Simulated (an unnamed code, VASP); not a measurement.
Si in VASP and in the unnamed code

INCAR

```
  ALGO = Normal
  EDIFF = 1E-8
  ENCUT = 400
  GGA_COMPAT = F
  ISIF = 2
  ISMEAR = -1
  LASPH = T
  LCHARG = F
  LEFG = T
  LREAL = F
  LWAVE = F
  NBANDS = 11
  NELM = 120
  PREC = Accurate
  SIGMA = 0.05
```

Contents of KPOINTS:

```
k-points
0
Gamma
  15 15 8
```

Contents of POSCAR:

```
Si
1.0
    2.6895478028      0.0000000000      0.0000000000
   -1.3447739014      2.3292167219      0.0000000000
    0.0000000000      0.0000000000      4.5725623953
Si
2
Direct
    0.3333333333      0.6666666667      0.2500000000
    0.6666666667      0.3333333333      0.7500000000
```

Input for the unnamed code:

```yaml
crystal:
  lattice:
    - [2.6895478028, 0.0, 0.0]
    - [-1.3447739014, 2.3292167219, 0.0]
    - [0.0, 0.0, 4.5725623953]
  atoms:
    - { symbol: Si, position: [0.3333333333, 0.6666666667, 0.25] }
    - { symbol: Si, position: [0.6666666667, 0.3333333333, 0.75] }
kpoints:
  mp_grid: { grid: [15, 15, 8] }
  band_path:
    path:
      - [0.0, 0.0, 0.0]
      - [0.5, 0.0, 0.0]
      - [0.3333333333, 0.3333333333, 0.0]
      - [0.0, 0.0, 0.0]
      - [0.0, 0.0, 0.5]
      - [0.5, 0.0, 0.5]
      - [0.3333333333, 0.3333333333, 0.5]
      - [0.0, 0.0, 0.5]
      - [0.5, 0.0, 0.5]
    npoints: 5
scf:
  occupations: { method: fermi_dirac, width: 0.05 }
hamiltonian:
  xc: lda
  pseudopotentials: { kind: paw }
output:
  forces: true
  stress: true
  eigenvalues: true
  efg: { contact_densities: true }
```

Alike in both runs: task electric field gradients; functional LDA; k mesh 15 × 15 × 8; occupations fermi-dirac, width 0.05 eV; no spin polarisation.

|  | VASP | unnamed code |
| --- | --- | --- |
| version | VASP 6.6.1 | unnamed code |
| potentials or method | VASP PAW LDA potentials, release 64 (Si) | PAW with the unnamed code's default frozen-core files, scalar-relativistic |
| plane-wave cutoff (eV) | 400 | 420 |
| valence electrons in the cell | 8 | 8 |

|  | VASP | unnamed code | unnamed code less VASP |
| --- | --- | --- | --- |
| pressure (GPa) | -3.3 | -3.3 | -0.05 |
| traceless stress, the component that is largest in VASP (GPa) | 0.25 | 0.28 | +0.028 |
| size of Vzz on the site where it differs most (V/Å²) | 2.3 | 2.4 | +0.02 |

LDA's correlation is that of Perdew and Zunger in VASP and of Perdew and Wang (1992) in the unnamed code.

How long it took:

|  | VASP | unnamed code |
| --- | --- | --- |
| wall time | not given | 1.6 s |
| run on | 1 core | 1 thread |
| processor | Intel Xeon Platinum 8375C (Ice Lake) | not recorded |
| launch command | `mpirun -np 1 vasp_std > vasp.out` | `dft run input.yaml --threads 1 --pin off --max-ram 2048MiB --backend cpu --events-out ev --progress --plain --runs-dir out` |

Each run was timed once on a shared host, so it is rough. A time includes anything else that the run computed. The unnamed code was a development build. These times show the scale of the cost.
